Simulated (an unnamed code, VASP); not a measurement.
LiH: VASP beside the unnamed code

File INCAR:

```
SYSTEM = LiH
PREC = Accurate
ENCUT = 600
EDIFF = 1E-7
ISMEAR = 0
SIGMA = 0.1
LREAL = .False.
LASPH = .True.
NELM = 80
ALGO = Normal
ISIF = 3
LWAVE = .False.
LCHARG = .False.
GGA = PE
IBRION = 2
NSW = 90
EDIFFG = -0.04
```

Contents of KPOINTS:

```
Automatic mesh
0
Gamma
  6 6 1
  0 0 0
```

The input POSCAR:

```
LiH
1.0
    3.2410636100      0.0000000000      0.0000000000
   -1.6205318100      2.8068434200      0.0000000000
    0.0000000000      0.0000000000     18.3766427400
Li H
6 6
Direct
    0.0000000000      0.0000000000      0.1214041100
    0.0000000000      0.0000000000      0.2602869400
    0.6666666700      0.3333333300      0.4482075000
    0.3333333300      0.6666666700      0.6361280500
    0.3333333300      0.6666666700      0.7816768300
    0.6666666700      0.3333333300      0.9272256100
    0.0000000000      0.0000000000      0.0000000000
    0.3333333300      0.6666666700      0.1875125500
    0.6666666700      0.3333333300      0.3330613300
    0.6666666700      0.3333333300      0.5633536600
    0.0000000000      0.0000000000      0.7089024400
    0.0000000000      0.0000000000      0.8544512200
```

Input for the unnamed code:

```yaml
crystal:
  lattice:
    - [3.24106361, 0.0, 0.0]
    - [-1.62053181, 2.80684342, 0.0]
    - [0.0, 0.0, 18.37664274]
  atoms:
    - { symbol: Li, position: [0.0, 0.0, 0.12140411] }
    - { symbol: Li, position: [0.0, 0.0, 0.26028694] }
    - { symbol: Li, position: [0.66666667, 0.33333333, 0.4482075] }
    - { symbol: Li, position: [0.33333333, 0.66666667, 0.63612805] }
    - { symbol: Li, position: [0.33333333, 0.66666667, 0.78167683] }
    - { symbol: Li, position: [0.66666667, 0.33333333, 0.92722561] }
    - { symbol: H, position: [0.0, 0.0, 0.0] }
    - { symbol: H, position: [0.33333333, 0.66666667, 0.18751255] }
    - { symbol: H, position: [0.66666667, 0.33333333, 0.33306133] }
    - { symbol: H, position: [0.66666667, 0.33333333, 0.56335366] }
    - { symbol: H, position: [0.0, 0.0, 0.70890244] }
    - { symbol: H, position: [0.0, 0.0, 0.85445122] }
basis:
  ecutwfc: 420
kpoints:
  mp_grid: { grid: [6, 6, 1] }
hamiltonian:
  xc: pbe
scf:
  occupations: { method: gaussian, width: 0.1 }
  lower_state_search: "off"
output:
  forces: true
  stress: true
  eigenvalues: true
relax:
  adjacent_minimum: "off"
  f_tol: 0.04
  max_steps: 70
  cell: { stress_tol: 0.4 }
```

Alike in both runs: task relaxation of cell and atoms; functional PBE; k mesh 6 × 6 × 1; occupations gaussian, width 0.1 eV; no spin polarisation.

|  | VASP | unnamed code |
| --- | --- | --- |
| version | VASP 6.6.1 | unnamed code |
| potentials or method | VASP PAW PBE potentials, release 64 (Li_sv, H), cutoff 600 eV | scalar-relativistic, plane waves, PAW |
| valence electrons in the cell | 24 | 24 |

|  | VASP | unnamed code | unnamed code less VASP |
| --- | --- | --- | --- |
| gap on the k mesh at the Fermi level, each at its own relaxed structure (eV) | 0.16 | 0.17 | +0.008 |
| relaxed volume (Å³/atom) | 9.33 | 9.38 | +0.051 |
| relaxed length of the cell vector where the two differ most in proportion (Å) | 15.476 | 15.511 | +0.0348 |

Noted on VASP's run: the cutoff is under 1.25 times that of the potentials, so the pressure is a little rough; the volume moved by over 15 %.

How long it took:

|  | VASP | unnamed code |
| --- | --- | --- |
| wall time | not given | 40 s |
| run on | 1 core | 1 thread |
| processor | virtual AMD Turin | Intel Xeon at 2.5 GHz (Skylake/Cascade Lake) |
| launch command | `mpirun -np 1 vasp_std > vasp.out` | `dft run input.yaml --threads 1 --pin off --max-ram 2560MiB --backend cpu --events-out ev --progress --plain --runs-dir out` |

Each time is that of a single run on a shared host, so it is rough. The unnamed code's time covers its whole relaxation, of 8 steps. The unnamed code was a development build. These times show the scale of the cost.
